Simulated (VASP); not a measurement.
# GaN (F-43m) in VASP: single point with PBE

Aim: the single point of GaN with PBE.

All numbers are computed with VASP 6.6.1; they aren't measurements. Logs are shortened: lines on timing, memory, paths and dates and some standing lists are left out, and cuts for length are marked.

**1. The cell of the first run**

It takes space group F-43m (No. 216, cubic). The conventional cell has a = 4.549 Å, b = 4.549 Å, c = 4.549 Å, α = 90.00°, β = 90.00°, γ = 90.00°. Ga (site symmetry -43m) has 4 N at 1.97 Å within 2.6 Å. N (site symmetry -43m) has 4 Ga at 1.97 Å within 2.6 Å.

**2. Single point, PBE**

Contents of INCAR:

```
SYSTEM = GaN
PREC     = Accurate       ! precision mode
ENCUT    = 600            ! plane-wave cutoff, eV
EDIFF    = 1E-6           ! SCF threshold, eV
ISMEAR   = 0              ! smearing method
SIGMA    = 0.02           ! smearing width, eV
LREAL    = .FALSE.        ! projectors in reciprocal space
LASPH    = .TRUE.         ! aspherical terms in the spheres
NELM     = 120            ! most SCF steps
ALGO     = Normal         ! electronic algorithm
ISIF     = 2              ! what is computed and relaxed
LWAVE    = .FALSE.        ! write WAVECAR
LCHARG   = .FALSE.        ! write CHGCAR
GGA      = PE             ! functional
NBANDS   = 16             ! bands
GGA_COMPAT= .FALSE.
```

Contents of KPOINTS:

```
Automatic mesh
0
G
  10 10 10
  0 0 0
```

Contents of POSCAR:

```
GaN
1.0
    0.0000000000      2.2743528157      2.2743528157
    2.2743528157      0.0000000000      2.2743528157
    2.2743528157      2.2743528157      0.0000000000
Ga N
1 1
Direct
    0.0000000000      0.0000000000      0.0000000000
    0.7500000000      0.7500000000      0.7500000000
```

Potentials or basis: VASP PAW PBE potentials, release 64 (Ga_d, N).

Launch:

```sh
$ cat potpaw_PBE.64/Ga_d/POTCAR potpaw_PBE.64/N/POTCAR > POTCAR
$ mpirun -np 1 vasp_std > vasp.out
```

OUTCAR:

```text
SYSTEM = GaN
   PREC = Accurate
   ENCUT = 600
   EDIFF = 1E-6
   ISMEAR = 0
   LREAL = .FALSE.
   LASPH = .TRUE.
   NELM = 120
   ISIF = 2
   GGA = PE

 ion  position               nearest neighbor table
   1  0.000  0.000  0.000-   2 1.97   2 1.97   2 1.97   2 1.97
   2  0.750  0.750  0.750-   1 1.97   1 1.97   1 1.97   1 1.97

  LATTYP: Found a face centered cubic cell.
 ALAT       =     4.5487056314

  Lattice vectors:

 A1 = (   0.0000000000,   2.2743528157,   2.2743528157)
 A2 = (   2.2743528157,   0.0000000000,   2.2743528157)
 A3 = (   2.2743528157,   2.2743528157,   0.0000000000)

Analysis of symmetry for initial positions (statically):
=====================================================================
 Subroutine PRICEL returns:
 Original cell was already a primitive cell.

 Routine SETGRP: Setting up the symmetry group for a
 face centered cubic supercell.

 Subroutine GETGRP returns: Found 24 space group operations
 (whereof 24 operations were pure point group operations)
 out of a pool of 48 trial point group operations.

The static configuration has the point symmetry T_d .

Analysis of symmetry for dynamics (positions and initial velocities):
=====================================================================
 Subroutine PRICEL returns:
 Original cell was already a primitive cell.

 Routine SETGRP: Setting up the symmetry group for a
 face centered cubic supercell.

 Subroutine GETGRP returns: Found 24 space group operations
 (whereof 24 operations were pure point group operations)
 out of a pool of 48 trial point group operations.

The dynamic configuration has the point symmetry T_d .

 Subroutine INISYM returns: Found 24 space group operations
 (whereof 24 operations are pure point group operations),
 and found     1 'primitive' translations

----------------------------------------------------------------------------------------

                                     Primitive cell

  volume of cell :      23.5290

  direct lattice vectors                    reciprocal lattice vectors
     0.000000000  2.274352816  2.274352816    -0.219842760  0.219842760  0.219842760
     2.274352816  0.000000000  2.274352816     0.219842760 -0.219842760  0.219842760
     2.274352816  2.274352816  0.000000000     0.219842760  0.219842760 -0.219842760

  length of vectors
     3.216420598  3.216420598  3.216420598     0.380778830  0.380778830  0.380778830

  position of ions in fractional coordinates (direct lattice)
     0.000000000  0.000000000  0.000000000
     0.750000000  0.750000000  0.750000000

  ion indices of the primitive-cell ions
   primitive index   ion index
                 1           1
                 2           2

----------------------------------------------------------------------------------------

 KPOINTS: Automatic mesh

Automatic generation of k-mesh.
 Grid dimensions read from file:
 generate k-points for:   10   10   10

 Generating k-lattice:

  Cartesian coordinates                     Fractional coordinates (reciprocal lattice)
    -0.021984276  0.021984276  0.021984276     0.100000000  0.000000000  0.000000000
     0.021984276 -0.021984276  0.021984276     0.000000000  0.100000000  0.000000000
     0.021984276  0.021984276 -0.021984276     0.000000000  0.000000000  0.100000000

  Length of vectors
     0.038077883  0.038077883  0.038077883

  Shift w.r.t. Gamma in fractional coordinates (k-lattice)
     0.000000000  0.000000000  0.000000000

 Subroutine IBZKPT returns following result:
 ===========================================

 Found     47 irreducible k-points:

 Following reciprocal coordinates:
            Coordinates               Weight
  0.000000  0.000000  0.000000      1.000000
  0.100000  0.000000  0.000000      8.000000
  0.200000  0.000000  0.000000      8.000000
  0.300000  0.000000  0.000000      8.000000
  0.400000  0.000000  0.000000      8.000000
  0.500000  0.000000  0.000000      4.000000
[... 16 lines left out ...]
  0.300000  0.300000  0.000000      6.000000
  0.400000  0.300000  0.000000     24.000000
 [... further k-points ...]
   k-points           NKPTS =     47   k-points in BZ     NKDIM =     47   number of bands    NBANDS=     16
   number of dos      NEDOS =    301   number of ions     NIONS =      2
   total plane-waves  NPLWV =  21952
   dimension x,y,z NGX =    28 NGY =   28 NGZ =   28
   dimension x,y,z NGXF=    56 NGYF=   56 NGZF=   56
   ions per type =               1   1
   NGX,Y,Z   is equivalent  to a cutoff of  14.47, 14.47, 14.47 a.u.
   NGXF,Y,Z  is equivalent  to a cutoff of  28.94, 28.94, 28.94 a.u.
 SYSTEM =  GaN
   PREC   = accura    normal or accurate (medium, high low for compatibility)
   ISTART =      0    job   : 0-new  1-cont  2-samecut
   ICHARG =      2    charge: 1-file 2-atom 10-const
   ISPIN  =      1    spin polarized calculation?
   LNONCOLLINEAR =      F non collinear calculations
   LSORBIT =      F    spin-orbit coupling
   LASPH  =      T    aspherical Exc in radial PAW
   ENCUT  =  600.0 eV  44.10 Ry    6.64 a.u.   6.42  6.42  6.42*2*pi/ulx,y,z
   NELM   =    120;   NELMIN=  2; NELMDL= -5     # of ELM steps
   EDIFF  = 0.1E-05   stopping-criterion for ELM
   LREAL  =      F    real-space projection
   EDIFFG = 0.1E-04   stopping-criterion for IOM
   NSW    =      0    number of steps for IOM
   IBRION =     -1    ionic relax: 0-MD 1-quasi-New 2-CG
   NFREE  =      0    steps in history (QN), initial steepest desc. (CG)
   ISIF   =      2    stress and relaxation
   ISYM   =      2    0-nonsym 1-usesym 2-fastsym
   POTIM  = 0.5000    time-step for ionic-motion
   TEBEG  =    0.0;   TEEND  =   0.0 temperature during run
   PSTRESS=    0.0 pullay stress
   NELECT =      18.0000    total number of electrons
   NUPDOWN=      -1.0000    fix difference up-down
   EMIN   =  10.00;   EMAX   =-10.00  energy-range for DOS
   EFERMI =   0.00;   METHOD = LEGACY
   ISMEAR =     0;   SIGMA  =   0.02  broadening in eV -4-tet -1-fermi 0-gaus
   EFERMI_NEDOS =   21; number of points for ismear=-14 and -15
   IALGO  =     38    algorithm
   IMIX   =      4    mixing-type and parameters
     AMIX     =   0.40;   BMIX     =  1.00
     AMIX_MAG =   1.60;   BMIX_MAG =  1.00
  volume/ion in A,a.u.               =      11.76        79.39
  Fermi-wavevector in a.u.,A,eV,Ry     =   1.497262  2.829415 30.501456  2.241794
  Thomas-Fermi vector in A             =   2.609173
   LORBIT       =      0    0 simple, 1 ext, 2 COOP (PROOUT), +10 PAW based schemes
   GGA     = PE    functional components
   LHFCALC =     F    Hartree Fock is set to
   AEXX    =    0.0000 exact exchange contribution
   IVDW    =     0    specifies the selected vdW correction
   LEPSILON=     F    determine dielectric tensor
   LRPA    =     F    only Hartree local field effects (RPA)
 non-spin polarized calculation
 Gauss-broadening in eV      SIGMA  =   0.02
  energy-cutoff  :      600.00
  volume of cell :       23.53
 maximum number of plane-waves:       801
 NGX is ok and might be reduce to    28

 number of electron      18.0000002 magnetization

 Free energy of the ion-electron system (eV)
  ---------------------------------------------------
  ext. energy  EPLUGINS =         0.00000000
  ---------------------------------------------------
  free energy    TOTEN  =       -12.15504011 eV

  energy without entropy =      -12.15504011  energy(sigma->0) =      -12.15504011

 E-fermi :   5.0751     XC(G=0): -11.5200

 val. band max:        4.9852913875   @ k =   0.0000   0.0000   0.0000
 cond. band min:       6.5313724601   @ k =   0.0000   0.0000   0.0000
 fundamental gap:      1.5460810726
 Fermi energy:         5.0751441856

 k-point     1 :       0.0000    0.0000    0.0000
  band No.  band energies     occupation
      1     -10.7169      2.00000
      2      -8.4376      2.00000
      3      -8.4376      2.00000
      4      -8.4376      2.00000
      5      -8.1449      2.00000
      6      -8.1449      2.00000
[... 8 lines left out ...]
     15      23.6314      0.00000
     16      23.6314      0.00000

 k-point     2 :       0.1000    0.0000    0.0000
  band No.  band energies     occupation
      1     -10.6135      2.00000
      2      -8.4251      2.00000
      3      -8.4251      2.00000
      4      -8.3966      2.00000
      5      -8.1461      2.00000
      6      -8.1461      2.00000
[... 8 lines left out ...]
     15      22.3505      0.00000
     16      22.3505      0.00000

 k-point     3 :       0.2000    0.0000    0.0000
  band No.  band energies     occupation
      1     -10.3569      2.00000
      2      -8.3960      2.00000
      3      -8.3960      2.00000
      4      -8.2274      2.00000
      5      -8.1448      2.00000
      6      -8.1448      2.00000
[... 8 lines left out ...]
     15      21.5920      0.00000
     16      21.5920      0.00000

 k-point     4 :       0.3000    0.0000    0.0000
  band No.  band energies     occupation
      1     -10.0937      2.00000
      2      -8.3702      2.00000
      3      -8.3702      2.00000
      4      -8.1322      2.00000
      5      -8.1322      2.00000
      6      -7.8271      2.00000
[... 8 lines left out ...]
     15      22.0392      0.00000
     16      22.0392      0.00000
[... 324 lines left out ...]
 k-point    22 :      -0.2000    0.2000    0.0000
  band No.  band energies     occupation
      1     -10.0134      2.00000
      2      -8.3548      2.00000
      3      -8.3419      2.00000
      4      -8.1649      2.00000
      5      -8.1517      2.00000
      6      -7.6581      2.00000
[... 8 lines left out ...]
     15      22.0779      0.00000
     16      25.2034      0.00000

 k-point    23 :       0.3000    0.3000    0.0000
  band No.  band energies     occupation
      1      -9.9379      2.00000
      2      -8.2950      2.00000
      3      -8.2630      2.00000
      4      -8.2630      2.00000
      5      -8.0984      2.00000
      6      -7.6351      2.00000
[... 8 lines left out ...]
     15      26.7532      0.00000
     16      26.9837      0.00000

 k-point    24 :       0.4000    0.3000    0.0000
  band No.  band energies     occupation
      1      -9.8400      2.00000
      2      -8.3138      2.00000
      3      -8.2313      2.00000
      4      -8.2312      2.00000
      5      -8.0890      2.00000
      6      -7.1877      2.00000
[... 8 lines left out ...]
     15      26.8429      0.00000
     16      27.1130      0.00000

 [... further k-points ...]

------------------------ aborting loop because EDIFF is reached ----------------------------------------

  FORCE on cell =-STRESS in cart. coord.  units (eV):
  Direction    XX          YY          ZZ          XY          YZ          ZX
  --------------------------------------------------------------------------------------
  -------------------------------------------------------------------------------------
  Total       -0.0099386     -0.0099386     -0.0099386      0.0000000      0.0000000     -0.0000000
  in kB       -0.6767586     -0.6767586     -0.6767586      0.0000000      0.0000000     -0.0000000
  external PRESSURE =      -0.6767586 kB  Pullay stress =       0.0000000 kB

 VOLUME and BASIS-vectors are now :
 -----------------------------------------------------------------------------
  energy-cutoff  :      600.00
  volume of cell :       23.53
      direct lattice vectors                 reciprocal lattice vectors
     0.000000000  2.274352816  2.274352816    -0.219842760  0.219842760  0.219842760
     2.274352816  0.000000000  2.274352816     0.219842760 -0.219842760  0.219842760
     2.274352816  2.274352816  0.000000000     0.219842760  0.219842760 -0.219842760

 POSITION                                       TOTAL-FORCE (eV/Angst)
 -----------------------------------------------------------------------------------
      0.00000      0.00000      0.00000        -0.000000     -0.000000      0.000000
      3.41153      3.41153      3.41153         0.000000      0.000000     -0.000000
 -----------------------------------------------------------------------------------
    total drift:                               -0.000000     -0.000000     -0.000000

  FREE ENERGIE OF THE ION-ELECTRON SYSTEM (eV)
  ---------------------------------------------------
  free  energy   TOTEN  =       -12.1550401063 eV

  energy  without entropy=      -12.1550401063  energy(sigma->0) =      -12.15504011
```

Wall time 28 s (1 thread of AMD EPYC (Zen 4), shared host); peak memory 0.14 GiB.

What came out:

```
Free energy            : -12.1550 eV
Pressure               : -0.1 GPa
Band gap on the k mesh : 1.55 eV
```

Levels at points of the mesh, in eV from the valence-band top:
| k point | band 5 | band 6 | band 7 | band 8 | band 9 | band 10 | band 11 | band 12 | band 13 | band 14 |
| --- | --- | --- | --- | --- | --- | --- | --- | --- | --- | --- |
| (0.00, 0.00, 0.00) | -13.13 | -13.13 | 0.00 | 0.00 | 0.00 | 1.55 | 10.13 | 10.13 | 10.13 | 17.23 |
| (0.50, 0.00, 0.00) | -13.09 | -11.88 | -6.86 | -0.93 | -0.93 | 4.45 | 8.59 | 10.22 | 10.22 | 15.40 |
| (0.50, 0.50, 0.00) | -13.06 | -11.45 | -6.01 | -2.61 | -2.61 | 3.34 | 6.50 | 11.52 | 13.67 | 13.67 |
